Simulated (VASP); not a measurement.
Write the native input for VASP 6.6.1 that does the following.

```
Task                   : single point
Functional             : PBE
Potentials or basis    : VASP PAW PBE potentials, release 64 (W_sv, S)
Cutoff                 : 520 eV
k mesh                 : 2 × 1 × 1
Occupations            : gaussian, width 0.05 eV
Spin                   : collinear spin
Dipole correction      : no
Further INCAR settings : LREAL = Auto; ALGO = Normal; EDIFF = 1e-06; NBANDS = 238
```

The structure of W16S31 (a cell with a defect) lies in POSCAR:

```
W16S31
1.0
   -3.1580000000     -5.4698160000     -0.0000010000
    9.4740000000     -5.4698160000      0.0000000000
    0.0000000000      1.8232720000     12.3266670000
W S
16 31
Direct
    0.0007795076      0.0004777921      0.0013642632
    0.5008880843      0.0004850229      0.0019656681
    0.2507723701      0.2505209080      0.0019321116
    0.3682555971      0.1221232955      0.5031130377
    0.7510697567      0.2505441780      0.0019964179
    0.8837617013      0.1221376602      0.5030938101
    0.5009695697      0.5006722165      0.0021828344
    0.6243711054      0.3730011317      0.4964207768
    0.0009080923      0.5006366430      0.0021795276
    0.1248071528      0.3716944793      0.4982294334
    0.7509624412      0.7507565601      0.0021745714
    0.8748249514      0.6254690451      0.4971427531
    0.2508566805      0.7507323524      0.0021676665
    0.3741577467      0.6255011969      0.4971248055
    0.1260975240      0.8822599041      0.5034868679
    0.6257212679      0.8781196747      0.5022429304
    0.5937708797      0.0314017454      0.3750280457
    0.3376721498      0.2731220015      0.3713279191
    0.4688648817      0.1566573936      0.8742686423
    0.8480180187      0.2731409586      0.3712936771
    0.9687980784      0.1568055611      0.8739849415
    0.5922501786      0.5311223790      0.3689983037
    0.7187821861      0.4067931285      0.8743143745
    0.0925413243      0.5294377947      0.3701482874
    0.2188491484      0.4067749077      0.8742882035
    0.8475159018      0.7896761656      0.3740409886
    0.9687360154      0.6566145120      0.8743728058
    0.3395127225      0.7896907693      0.3739863119
    0.4688319575      0.6566370268      0.8743856697
    0.2190695188      0.9064490925      0.8740109454
    0.7184140965      0.9064163963      0.8739895466
    0.1587697607      0.0537921476      0.6338187979
    0.6579810684      0.0563614637      0.6299153455
    0.4092378133      0.3011219893      0.6263403251
    0.5330614914      0.1778908393      0.1296877273
    0.9049003608      0.3011348475      0.6263444620
    0.0330967784      0.1772197555      0.1296222236
    0.6563891721      0.5512988648      0.6240043347
    0.7830604916      0.4277405326      0.1298351327
    0.1564217124      0.5517096678      0.6239368105
    0.2830852431      0.4277361388      0.1298030509
    0.9105302389      0.8017021862      0.6279961742
    0.0330823397      0.6781674074      0.1300320257
    0.4043790391      0.8016971871      0.6279512547
    0.5330370742      0.6782039475      0.1300036966
    0.2822576586      0.9285877781      0.1298612114
    0.7837669909      0.9285608933      0.1298949524
```

One way to write it, as run:

INCAR

```
SYSTEM = W16S31
PREC = Accurate
ENCUT = 520
EDIFF = 1E-6
ISMEAR = 0
SIGMA = 0.05
LREAL = Auto
LASPH = .True.
NELM = 150
ALGO = Normal
ISIF = 2
LWAVE = .False.
LCHARG = .False.
ISPIN = 2
MAGMOM = 0 0 0 0.5 0 0.5 0 0 0 0 0 0 0 0 0.5 0 0.5 0.5 0 0.5 0 0 0 0 0 0.5 0 0.5 0 0 0 0.5 0 0 0 0 0 0 0 0 0 0 0 0 0 0 0
LORBIT = 11
LMAXMIX = 4
GGA = PE
NBANDS = 238
LUSENCCL = .False.
```

KPOINTS

```
regular mesh
0
Gamma
  2 1 1
  0 0 0
```

Potentials or basis: VASP PAW PBE potentials, release 64 (W_sv, S).

The run is started by

```sh
$ cat potpaw_PBE.64/W_sv/POTCAR potpaw_PBE.64/S/POTCAR > POTCAR
$ mpirun -np 1 vasp_std > vasp.out
```

It gave:

The pressure is 2.5 GPa and the largest force is 0.017 eV/Å. The band gap on the k mesh is 0.64 eV, the net moment is 0.00 μB per cell and the valence electrons inside the program's atomic spheres are W 12.04, 12.03, 11.97, 12.00, 12.01 (each value once); S 3.72, 3.73, 3.71 (each value once).

Caveat: the k points lie up to 0.58 Å⁻¹ apart; spin-orbit coupling is left out, which moves the levels of the heavy elements.

It took 4.7 min on 1 × NVIDIA H100 80GB with 1 thread of Intel(R) Xeon(R) Platinum 8481C CPU @ 2.70GHz (Sapphire Rapids), on a shared host, peak memory 1.9 GiB.
